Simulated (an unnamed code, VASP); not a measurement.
**Two plane-wave programs on ZrO2**

INCAR

```
PREC     = Accurate       # precision mode
ENCUT    = 600            # plane-wave cutoff, eV
EDIFF    = 1E-6           # SCF threshold, eV
ISMEAR   = 0              # smearing method
SIGMA    = 0.05           # smearing width, eV
LREAL    = False          # projectors in reciprocal space
LASPH    = True           # aspherical terms in the spheres
NELM     = 120            # most SCF steps
ALGO     = Normal         # electronic algorithm
ISIF     = 2              # what is computed and relaxed
LWAVE    = False          # write WAVECAR
LCHARG   = False          # write CHGCAR
GGA      = PE             # functional
NBANDS   = 19             # bands
GGA_COMPAT= False
```

The input KPOINTS:

```
Automatic mesh
0
Gamma
  8 8 8
```

File POSCAR:

```
ZrO2
1.0
    0.0000000000      2.5350000000      2.5350000000
    2.5350000000      0.0000000000      2.5350000000
    2.5350000000      2.5350000000      0.0000000000
Zr O
1 2
Direct
    0.0083021728      0.0083021728     -0.0083021728
    0.2263313609      0.2263313609      0.2736686391
    0.7263313609      0.7263313609      0.7736686391
```

Input for the unnamed code:

```yaml
crystal:
  lattice:
    - [0.0, 2.535, 2.535]
    - [2.535, 0.0, 2.535]
    - [2.535, 2.535, 0.0]
  atoms:
    - { symbol: Zr, position: [0.0083021728, 0.0083021728, -0.0083021728] }
    - { symbol: O, position: [0.2263313609, 0.2263313609, 0.2736686391] }
    - { symbol: O, position: [0.7263313609, 0.7263313609, 0.7736686391] }
basis:
  ecutwfc: 420
kpoints:
  mp_grid: { grid: [8, 8, 8] }
hamiltonian:
  xc: pbe
scf:
  occupations: { method: gaussian, width: 0.05 }
output:
  forces: true
  stress: true
  eigenvalues: true
```

Change from the starting cell: mode 4 (250.5 1/cm) frozen in, largest displacement -0.120 Å.

Alike in both runs: task single point; functional PBE; k mesh 8 × 8 × 8; occupations gaussian, width 0.05 eV; no spin polarisation.

```csv
,VASP,unnamed code
version,VASP 6.6.1,unnamed code
potentials or method,"VASP PAW PBE potentials, release 64 (Zr_sv, O)","scalar-relativistic, plane waves, PAW"
plane-wave cutoff (eV),600,420
valence electrons in the cell,24,24
```

The unnamed code gave:

* gap on the k mesh at the Fermi level (eV): 3.33
* least direct gap on the mesh (eV): 3.81
* pressure (GPa): 9.6
* traceless stress, the component that is largest in VASP (GPa): -0.39
* rms of the force components (eV/Å): 0.432

**Question.** Estimate VASP's values.

**Answer.** gap on the k mesh at the Fermi level (eV): 3.32; least direct gap on the mesh (eV): 3.81; pressure (GPa): 9.8; traceless stress, the component that is largest in VASP (GPa): -0.41; rms of the force components (eV/Å): 0.439.

Atom by atom the forces differ by 0.007 eV/Å (rms over components).

Run times:

- unnamed code: 0.62 s of wall time on 2 threads of an AMD EPYC 9R45 (Zen 5), started by `dft run input.yaml --threads 2 --pin off --max-ram 5120MiB --backend cpu --events-out ev --progress --plain --runs-dir out`.

Each time is that of a single run on a host shared with other jobs, which can slow it. A run may also have computed things that aren't shown. The unnamed code was a development build. These times show the scale of the cost.
